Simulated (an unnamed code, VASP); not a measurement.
**One calculation of Zr, two programs**

INCAR

```
  PREC = Accurate
  ENCUT = 520
  EDIFF = 1E-7
  ISMEAR = -1
  SIGMA = 0.1
  LREAL = F
  LASPH = T
  NELM = 100
  ALGO = Normal
  ISIF = 2
  LWAVE = F
  LCHARG = F
  GGA = B5
  ALDAX = 1.0
  AGGAX = 1.0
  AGGAC = 1.0
  ALDAC = 0.0
  NBANDS = 32
```

File KPOINTS:

```
regular mesh
0
Gamma
  13 13 4
```

POSCAR

```
Zr
1.0
    3.2944846245      0.0000000000      0.0000000000
   -1.6472423123      2.8531073772      0.0000000000
    0.0000000000      0.0000000000     10.7112744826
Zr
4
Direct
    0.0000000000      1.0000000000      0.0000000000
    0.0000000000      1.0000000000      0.5000000000
    0.3333333333      0.6666666667      0.2500000000
    0.6666666667      0.3333333333      0.7500000000
```

Input for the unnamed code:

```yaml
crystal:
  lattice:
    - [3.2944846245, 0.0, 0.0]
    - [-1.6472423123, 2.8531073772, 0.0]
    - [0.0, 0.0, 10.7112744826]
  atoms:
    - { symbol: Zr, position: [0.0, 1.0, 0.0] }
    - { symbol: Zr, position: [0.0, 1.0, 0.5] }
    - { symbol: Zr, position: [0.3333333333, 0.6666666667, 0.25] }
    - { symbol: Zr, position: [0.6666666667, 0.3333333333, 0.75] }
hamiltonian:
  xc: blyp
  pseudopotentials:
    kind: paw
    paw:
      Zr: "pseudopotentials/Zr.paw"
basis:
  ecutwfc: 420
  fft_grid_basis: typed
kpoints:
  mp_grid: { grid: [13, 13, 4], shift: [0, 0, 0] }
magnetization:
  spin_polarized: false
scf:
  occupations: { method: fermi_dirac, width: 0.1 }
  lower_state_search: "off"
output:
  stress: true
  write_density: true
  write_potential: true
  elf: true
  volumetric_format: npy
```

Alike in both runs: task single point; functional BLYP; k mesh 13 × 13 × 4; occupations fermi-dirac, width 0.1 eV; no spin polarisation.

|  | VASP | unnamed code |
| --- | --- | --- |
| version | VASP 6.6.1 | unnamed code |
| potentials or method | VASP PAW PBE potentials, release 64 (Zr_sv) | plane waves (420 eV) with PAW, scalar-relativistic |
| plane-wave cutoff (eV) | 520 | 420 |
| valence electrons in the cell | 48 | 48 |

|  | VASP | unnamed code | unnamed code less VASP |
| --- | --- | --- | --- |
| pressure (GPa) | -3.0 | -3.1 | -0.11 |
| traceless stress, the component that is largest in VASP (GPa) | -0.18 | -0.21 | -0.027 |

VASP's potentials were made for PBE, not for BLYP. The functional is the same, so the differences come from potentials, cutoffs and numerics.

How long it took:

- unnamed code: 6.4 s of wall time on 2 threads of an Arm Neoverse V1, started by `dft run input.yaml --threads 2 --pin off --max-ram 5120MiB --backend cpu --events-out ev --progress --plain --runs-dir out`.

Each time is that of a single run on a host shared with other jobs, which can slow it. A time includes anything else that the run computed. The unnamed code was a development build. These times show the scale of the cost.
